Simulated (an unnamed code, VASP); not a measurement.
# Two plane-wave programs on Al2P3H3O9

File POSCAR:

```
Al2P3H3O9
1.0
    7.9827004370      0.0000000000      0.0000000000
   -3.9913502185      6.9132213692      0.0000000000
    0.0000000000      0.0000000000      7.1816600000
Al H P O
4 6 6 18
Direct
    0.6666666667      0.3333333333      0.4453780000
    0.3333333333      0.6666666667      0.9453780000
    0.3333333333      0.6666666667      0.5546220000
    0.6666666667      0.3333333333      0.0546220000
    0.8354300100      0.0123080100      0.2500000000
    0.8231220000      0.8354300100      0.7500000000
    0.0123080100      0.1768780000      0.7500000000
    0.9876919900      0.8231220000      0.2500000000
    0.1768780000      0.1645699900      0.2500000000
    0.1645699900      0.9876919900      0.7500000000
    0.0493660100      0.6865740100      0.2500000000
    0.6865740100      0.6372080000      0.7500000000
    0.6372080000      0.9506339900      0.2500000000
    0.3627920000      0.0493660100      0.7500000000
    0.9506339900      0.3134259900      0.7500000000
    0.3134259900      0.3627920000      0.2500000000
    0.5167420100      0.3785040100      0.2500000000
    0.1382380000      0.5167420100      0.7500000000
    0.3785040100      0.8617620000      0.7500000000
    0.6214959900      0.1382380000      0.2500000000
    0.7186330100      0.5547120100      0.5712910000
    0.1639210000      0.7186330100      0.0712910000
    0.5547120100      0.8360790000      0.0712910000
    0.4452879900      0.1639210000      0.5712910000
    0.8360790000      0.2813669900      0.5712910000
    0.2813669900      0.4452879900      0.0712910000
    0.2813669900      0.4452879900      0.4287090000
    0.8360790000      0.2813669900      0.9287090000
    0.4452879900      0.1639210000      0.9287090000
    0.5547120100      0.8360790000      0.4287090000
    0.1639210000      0.7186330100      0.4287090000
    0.7186330100      0.5547120100      0.9287090000
    0.4832579900      0.6214959900      0.7500000000
    0.8617620000      0.4832579900      0.2500000000
```

INCAR.step1

```
SYSTEM = Al2P3H3O9
  ALGO = Normal
  EDIFF = 1E-4
  ENCUT = 520
  GGA = PE
  ISMEAR = -1
  LASPH = .TRUE.
  LCHARG = .FALSE.
  LREAL = Auto
  LUSENCCL = .FALSE.
  LWAVE = .TRUE.
  NBANDS = 101
  NELM = 100
  PREC = Accurate
  SIGMA = 0.02
```

Contents of INCAR.step2:

```
SYSTEM = Al2P3H3O9
  ALGO = Normal
  EDIFF = 1E-8
  ENCUT = 520
  ISIF = 2
  ISMEAR = -1
  ISTART = 1
  LASPH = .TRUE.
  LCHARG = .FALSE.
  LEFG = .TRUE.
  LMIXTAU = .TRUE.
  LREAL = Auto
  LUSENCCL = .FALSE.
  LWAVE = .FALSE.
  METAGGA = R2SCAN
  NBANDS = 101
  NELM = 100
  PREC = Accurate
  SIGMA = 0.02
```

The input KPOINTS:

```
k-points
0
G
  4 4 4
  0 0 0
```

Input for the unnamed code:

```yaml
crystal:
  lattice:
    - [7.982700437, 0.0, 0.0]
    - [-3.9913502185, 6.9132213692, 0.0]
    - [0.0, 0.0, 7.18166]
  atoms:
    - { symbol: Al, position: [0.6666666667, 0.3333333333, 0.445378] }
    - { symbol: Al, position: [0.3333333333, 0.6666666667, 0.945378] }
    - { symbol: Al, position: [0.3333333333, 0.6666666667, 0.554622] }
    - { symbol: Al, position: [0.6666666667, 0.3333333333, 0.054622] }
    - { symbol: H, position: [0.83543001, 0.01230801, 0.25] }
    - { symbol: H, position: [0.823122, 0.83543001, 0.75] }
    - { symbol: H, position: [0.01230801, 0.176878, 0.75] }
    - { symbol: H, position: [0.98769199, 0.823122, 0.25] }
    - { symbol: H, position: [0.176878, 0.16456999, 0.25] }
    - { symbol: H, position: [0.16456999, 0.98769199, 0.75] }
    - { symbol: P, position: [0.04936601, 0.68657401, 0.25] }
    - { symbol: P, position: [0.68657401, 0.637208, 0.75] }
    - { symbol: P, position: [0.637208, 0.95063399, 0.25] }
    - { symbol: P, position: [0.362792, 0.04936601, 0.75] }
    - { symbol: P, position: [0.95063399, 0.31342599, 0.75] }
    - { symbol: P, position: [0.31342599, 0.362792, 0.25] }
    - { symbol: O, position: [0.51674201, 0.37850401, 0.25] }
    - { symbol: O, position: [0.138238, 0.51674201, 0.75] }
    - { symbol: O, position: [0.37850401, 0.861762, 0.75] }
    - { symbol: O, position: [0.62149599, 0.138238, 0.25] }
    - { symbol: O, position: [0.71863301, 0.55471201, 0.571291] }
    - { symbol: O, position: [0.163921, 0.71863301, 0.071291] }
    - { symbol: O, position: [0.55471201, 0.836079, 0.071291] }
    - { symbol: O, position: [0.44528799, 0.163921, 0.571291] }
    - { symbol: O, position: [0.836079, 0.28136699, 0.571291] }
    - { symbol: O, position: [0.28136699, 0.44528799, 0.071291] }
    - { symbol: O, position: [0.28136699, 0.44528799, 0.428709] }
    - { symbol: O, position: [0.836079, 0.28136699, 0.928709] }
    - { symbol: O, position: [0.44528799, 0.163921, 0.928709] }
    - { symbol: O, position: [0.55471201, 0.836079, 0.428709] }
    - { symbol: O, position: [0.163921, 0.71863301, 0.428709] }
    - { symbol: O, position: [0.71863301, 0.55471201, 0.928709] }
    - { symbol: O, position: [0.48325799, 0.62149599, 0.75] }
    - { symbol: O, position: [0.861762, 0.48325799, 0.25] }
kpoints:
  mp_grid: { grid: [4, 4, 4] }
scf:
  occupations: { method: fermi_dirac, width: 0.02 }
hamiltonian:
  xc: r2scan
  pseudopotentials: { kind: paw }
output:
  forces: true
  stress: true
  populations: true
  efg:
    quadrupole_moments_barn: { Al: 0.1466, H: 0.00285783, O: -0.02558 }
    contact_densities: true
```

Alike in both runs: task electric field gradients; functional r2SCAN; k mesh 4 × 4 × 4; occupations fermi-dirac, width 0.02 eV; no spin polarisation.

```csv
,VASP,unnamed code
version,VASP 6.6.1,unnamed code
potentials or method,"VASP PAW PBE potentials, release 64 (Al, H, P, O)","plane-wave PAW, scalar-relativistic"
plane-wave cutoff (eV),520,500
valence electrons in the cell,156,156
```

VASP gave:

| Property | Result |
| --- | --- |
| gap on the k mesh at the Fermi level (eV) | 7.00 |
| pressure (GPa) | -5.5 |
| traceless stress, the component that is largest in VASP (GPa) | -0.97 |
| rms of the force components (eV/Å) | 0.214 |
| size of Vzz on the site where it differs most (V/Å²) | 98.0 |

Task: Which values does the unnamed code return?

Result: gap on the k mesh at the Fermi level (eV): 7.04; pressure (GPa): -4.5; traceless stress, the component that is largest in VASP (GPa): -0.77; rms of the force components (eV/Å): 0.164; size of Vzz on the site where it differs most (V/Å²): 101.7.

VASP's potentials were made for PBE, not for r2SCAN. Atom by atom the forces differ by 0.054 eV/Å (rms over components).

Cost of the runs:

- unnamed code: 138 s of wall time on 1 thread of an Arm Neoverse V1, started by `dft run input.yaml --threads 1 --pin off --max-ram 2560MiB --backend cpu --events-out ev --progress --plain --runs-dir out`.

Each time is that of a single run on a host shared with other jobs, which can slow it. A run may also have computed things that aren't shown. The unnamed code was a development build. These times show the scale of the cost.
